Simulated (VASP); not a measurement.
The system is Si2Br.

```
Si Br
1.0
     0.00000    3.98361    3.98361
     3.98361    0.00000    3.98361
     3.98361    3.98361    0.00000
Si Br
4 2
Cartesian
  2.9877 2.9877 0.9959
  2.9877 0.9959 2.9877
  0.9959 0.9959 0.9959
  0.9959 2.9877 2.9877
  5.9754 5.9754 5.9754
  3.9836 3.9836 3.9836
```

The cell was generated, and may not be a known phase.

* Program: VASP 6.6.1
* Task: relaxation of cell and atoms
* Functional: PBE
* Potentials or basis: VASP PAW PBE potentials, release 64 (Si, Br)
* Cutoff: 500 eV
* k mesh: 4 × 4 × 4
* Occupations: gaussian, width 0.1 eV
* Spin: no spin polarisation

At the start: pressure -4.1 GPa; volume 21.07 Å³/atom.

Task: Where does the relaxation end?

Result: Over 3 steps the energy falls by 24.5 meV/atom and the volume is 19.30 Å³/atom (-8.4 %); space group Fd-3m (No. 227, to 0.1 Å) before and after.

Step by step:
```tsv
step	energy change (eV)	largest force (eV/Å)	pressure (GPa)	volume (Å³)
1	0.0000	0.0000	-4.08	126.43
2	-0.1453	0.0000	-0.53	116.88
3	-0.1472	0.0000	-0.02	115.78
```

Final structure:
```
Si Br
1.0
     0.00000    3.86847    3.86847
     3.86847    0.00000    3.86847
     3.86847    3.86847    0.00000
Si Br
4 2
Direct
  0.12500 0.12500 0.62500
  0.12500 0.62500 0.12500
  0.12500 0.12500 0.12500
  0.62500 0.12500 0.12500
  0.75000 0.75000 0.75000
  0.50000 0.50000 0.50000
```

The PBE cell relaxation behind this (6 atoms in its input) took 62 s of wall time on one MPI rank of Intel Xeon (Emerald Rapids). Command: `mpirun -np 1 vasp_std > vasp.out`. The host was shared with other jobs.
